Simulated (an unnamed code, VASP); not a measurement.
Si: VASP beside the unnamed code

```xyz
17
Lattice="0.0000 5.4300 5.4300 5.4300 0.0000 5.4300 5.4300 5.4300 0.0000" Properties=species:S:1:pos:R:3 pbc="T T T"
Si    0.0215   -0.0223   -0.0167
Si    1.3919    1.3581    1.3615
Si    2.7086    2.7206   -0.0022
Si    4.0711    4.0371    1.3616
Si    2.7113   -0.0050    2.7229
Si    4.0735    1.3558    4.0416
Si    5.4344    2.7181    2.7231
Si    6.7871    4.0724    4.0737
Si    0.0238    2.7370    2.7432
Si    1.3603    4.0691    4.0824
Si    2.6923    5.4055    2.7432
Si    4.0723    6.7868    4.1126
Si    2.6976    2.7317    5.4165
Si    4.0747    4.1056    6.7926
Si    5.4357    5.4235    5.4289
Si    6.7536    6.7845    6.7927
Si    9.5053    6.7839    6.7980
```

Alike in both runs: functional LDA; k mesh 2 × 2 × 2; occupations fermi-dirac, width 0.05 eV; no spin polarisation.

The unnamed code relaxed the structure, and its values are those at the end. VASP's run is a single point on that final structure, the one shown.

```csv
,VASP,unnamed code
version,VASP 6.6.1,unnamed code
potentials or method,"VASP PAW LDA potentials, release 64 (Si)","scalar-relativistic, plane waves, PAW"
plane-wave cutoff (eV),520,420
valence electrons in the cell,68,68
```

```csv
,VASP,unnamed code,unnamed code less VASP
rms of the force components (eV/Å),0.010,0.010,-0.0003
```

The unnamed code warns that its potentials were made for another functional, while VASP's fit it. LDA's correlation is that of Perdew and Zunger in VASP and of Perdew and Wang (1992) in the unnamed code.

The k mesh is coarse, so the values compare programs but aren't converged.

Cost of the runs:

|  | VASP | unnamed code |
| --- | --- | --- |
| wall time | not given | 14 s |
| run on | 1 core | 1 thread |
| processor | Intel Xeon 6975P-C (Granite Rapids) | Arm Neoverse V2 |
| launch command | `mpirun -np 1 vasp_std > vasp.out` | `dft run input.yaml --threads 1 --pin off --max-ram 3072MiB --backend cpu --events-out ev --progress --plain --runs-dir out` |

Each time is that of a single run on a host shared with other jobs, which can slow it. The unnamed code's time covers its whole relaxation, of 4 steps. The unnamed code was a development build.
